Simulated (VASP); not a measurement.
SiP7, 16 atoms in the cell. The structure is trigonal, space group P-3m1 (No. 164). The conventional cell has a = 6.723 Å, b = 6.723 Å, c = 8.717 Å, α = 90.00°, β = 90.00°, γ = 120.00°. Si (site symmetry 3m) has 3 P at 2.32 Å and 1 Si at 2.70 Å within 3.1 Å. P (site symmetry m) has 3 P at 2.25 to 2.29 Å within 3.0 Å. Within 3.0 Å of P (site symmetry m) lie 2 P at 2.25 Å and 1 Si at 2.32 Å. Within 3.0 Å of P (site symmetry 3m) lie 3 P at 2.29 Å. 

```yaml
Program: VASP 6.6.1
Task: single point
Functional: PBE
Potentials_or_basis: VASP PAW PBE potentials, release 64 (Si, P)
Cutoff: 500 eV
k_mesh: 3 × 3 × 2
Occupations: gaussian, width 0.1 eV
Spin: no spin polarisation
Dipole_correction: no
Further_INCAR_settings: ALGO = Normal; EDIFF = 1e-06; NBANDS = 53
```

Potentials or basis: VASP PAW PBE potentials, release 64 (Si, P).

Command:

```bash
$ cat potpaw_PBE.64/Si/POTCAR potpaw_PBE.64/P/POTCAR > POTCAR
$ mpirun -np 1 vasp_std > vasp.out
```

Hardware: 1 thread of Intel Xeon 8481C, with other jobs on the host.

Problem. Estimate the wall time of this run.

Solution. Run time: 2.3 min on 1 thread of Intel Xeon 8481C (shared host), peak memory 0.41 GiB. Counts: scf iterations 15, k points 6.
